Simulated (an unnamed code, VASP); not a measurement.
## Two plane-wave programs on Al2OsN3

```
CELL_PARAMETERS angstrom
2.22022 1.28184 3.94429
-2.22022 1.28184 3.94429
0.00000 -2.56369 3.94429
ATOMIC_POSITIONS crystal
Al 0.87858 0.87858 0.87858
Al 0.12142 0.12142 0.12142
Os 0.50000 0.50000 0.50000
N 0.50000 0.00000 0.50000
N 0.50000 0.50000 0.00000
N 0.00000 0.50000 0.50000
```

Change from the starting cell: species swapped into the Ce2Fe3Rh type (R-3m, No. 166).

Alike in both runs: task relaxation of cell and atoms; functional PBE; k mesh 6 × 6 × 6; occupations gaussian, width 0.1 eV; collinear spin.

|  | VASP | unnamed code |
| --- | --- | --- |
| version | VASP 6.6.1 | unnamed code |
| potentials or method | VASP PAW PBE potentials, release 64 (Al, Os, N) | scalar-relativistic, plane waves, PAW |
| plane-wave cutoff (eV) | 600 | 420 |
| valence electrons in the cell | 29 | 37 |

|  | VASP | unnamed code | unnamed code less VASP |
| --- | --- | --- | --- |
| gap on the k mesh at the Fermi level, each at its own relaxed structure (eV) | none | none | - |
| net moment per atom (μB) | 0.00 | 0.00 | 0.000 |
| relaxed volume (Å³/atom) | 11.25 | 11.29 | +0.043 |
| relaxed length of the cell vector where the two differ most in proportion (Å) | 4.083 | 4.087 | +0.0033 |

A gap of «none» marks a metal or a gap that the smearing closes. VASP's potentials hold 29 valence electrons a cell and the unnamed code's 37, so a difference there can come from the potentials and not from the codes. The unnamed code's warnings: seeded moment not kept.

Neither program's run includes spin-orbit coupling.

How long it took:

|  | VASP | unnamed code |
| --- | --- | --- |
| wall time | not given | 195 s |
| run on | 1 core | 1 thread |
| processor | Intel Xeon 6975P-C (Granite Rapids) | Intel Xeon Platinum 8259CL (Skylake/Cascade Lake) |
| launch command | `mpirun -np 1 vasp_std > vasp.out` | `dft run input.yaml --threads 1 --pin off --max-ram 2560MiB --backend cpu --events-out ev --progress --plain --runs-dir out` |

Each run was timed once on a host shared with other jobs, which can slow it. The unnamed code's time covers its whole relaxation, of 17 steps. The unnamed code was a development build. These times show the scale of the cost.
